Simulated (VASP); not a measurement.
BP, 2 atoms in the cell. It takes space group F-43m (No. 216, cubic). Conventional cell: a = 4.535 Å, b = 4.535 Å, c = 4.535 Å, α = 90.00°, β = 90.00°, γ = 90.00°. B (site symmetry -43m) has 4 P at 1.96 Å within 2.6 Å. P (site symmetry -43m) has 4 B at 1.96 Å within 2.6 Å. 

```yaml
Program: VASP 6.6.1
Task: vibrations by perturbation theory
Functional: LDA
Potentials_or_basis: VASP PAW LDA potentials, release 64 (B, P)
Cutoff: 500 eV
k_mesh: 8 × 8 × 8
Occupations: gaussian, width 0.01 eV
Spin: no spin polarisation
Dipole_correction: no
Further_INCAR_settings: ALGO = Normal; EDIFF = 1e-08; IBRION = 8; NSW = 1
```

Potentials or basis: VASP PAW LDA potentials, release 64 (B, P).

Command:

```sh
$ cat potpaw_LDA.64/B/POTCAR potpaw_LDA.64/P/POTCAR > POTCAR
$ mpirun -np 1 vasp_std > vasp.out
```

Hardware: 1 thread of Intel(R) Xeon(R) Processor (Emerald Rapids) (shared host).

Problem. Estimate the wall time of this run.

Solution. Wall time 82 s on 1 thread of Intel(R) Xeon(R) Processor (Emerald Rapids) (shared host), peak memory 0.16 GiB. Counts: scf iterations 126, k points 29.
